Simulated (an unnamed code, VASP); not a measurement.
One calculation of CoCl2O2, two programs

Contents of INCAR:

```
  PREC = Accurate
  ENCUT = 520
  EDIFF = 1E-6
  ISMEAR = -1
  SIGMA = 0.05
  LREAL = F
  LASPH = T
  NELM = 150
  ALGO = Normal
  ISIF = 2
  LWAVE = F
  LCHARG = F
  ISPIN = 2
  MAGMOM = 3 0 0 0 0
  LORBIT = 11
  NUPDOWN = 3.0
  LMAXMIX = 4
  GGA = PE
  NBANDS = 30
```

The input KPOINTS:

```
Automatic mesh
0
Gamma
  4 4 7
```

POSCAR

```
CoCl2O2
1.0
    3.5808710000     -3.9269530000      0.0000000000
    3.5808710000      3.9269530000      0.0000000000
   -0.4203970000      0.0000000000      3.4576140000
Co Cl O
1 2 2
Direct
    0.0000000000      0.0000000000      0.0000000000
    0.7655230000      0.7655230000      0.4279410000
    0.2344770000      0.2344770000      0.5720590000
    0.7918370000      0.2081630000      0.0000000000
    0.2081630000      0.7918370000      0.0000000000
```

The input input.yaml:

```yaml
crystal:
  lattice:
    - [3.580871, -3.926953, 0.0]
    - [3.580871, 3.926953, 0.0]
    - [-0.420397, 0.0, 3.457614]
  atoms:
    - { symbol: Co, position: [0.0, 0.0, 0.0], spin: 3.0 }
    - { symbol: Cl, position: [0.765523, 0.765523, 0.427941] }
    - { symbol: Cl, position: [0.234477, 0.234477, 0.572059] }
    - { symbol: O, position: [0.791837, 0.208163, 0.0] }
    - { symbol: O, position: [0.208163, 0.791837, 0.0] }
hamiltonian:
  xc: pbe
  pseudopotentials: { kind: paw }
magnetization:
  spin_polarized: true
  initial_magnetization: 3.0
  spin_locking: { lock_magnetization: hard }
kpoints:
  mp_grid: { grid: [4, 4, 7] }
scf:
  occupations: { method: fermi_dirac, width: 0.05 }
  lower_state_search: "off"
output:
  forces: true
  stress: true
  eigenvalues: true
```

Alike in both runs: task single point; functional PBE; k mesh 4 × 4 × 7; occupations fermi-dirac, width 0.05 eV; collinear spin; fixed moment 3 μB.

|  | VASP | unnamed code |
| --- | --- | --- |
| version | VASP 6.6.1 | unnamed code |
| potentials or method | VASP PAW PBE potentials, release 64 (Co, Cl, O) | unnamed-code PAW |
| plane-wave cutoff (eV) | 520 | 420 |
| valence electrons in the cell | 35 | 43 |

|  | VASP | unnamed code | unnamed code less VASP |
| --- | --- | --- | --- |
| pressure (GPa) | 1.1 | 1.3 | +0.21 |
| traceless stress, the component that is largest in VASP (GPa) | 5.41 | 4.99 | -0.424 |
| rms of the force components (eV/Å) | 0.467 | 0.437 | -0.0296 |
| net moment per atom (μB) | 0.60 | 0.60 | 0.000 |
| size of the moment on the site where the two differ most (μB) | 1.21 | 1.15 | -0.061 |

Site moments also hang on the region over which each program counts them. Atom by atom the forces differ by 0.030 eV/Å (rms over components). The functional is the same, so the differences come from potentials, cutoffs and numerics. VASP's potentials hold 35 valence electrons a cell and the unnamed code's 43, so a difference there can come from the potentials and not from the codes.

Run times:

|  | VASP | unnamed code |
| --- | --- | --- |
| wall time | not given | 11 s |
| run on | 1 core | 2 threads |
| processor | Intel Xeon Platinum 8488C (Sapphire Rapids) | Arm Neoverse V2 |
| launch command | `mpirun -np 1 vasp_std > vasp.out` | `dft run input.yaml --threads 2 --pin off --max-ram 5632MiB --backend cpu --events-out ev --progress --plain --runs-dir out` |

Each run was timed once on a shared host, so it is rough. A time includes anything else that the run computed. The unnamed code was a development build. These times show the scale of the cost.
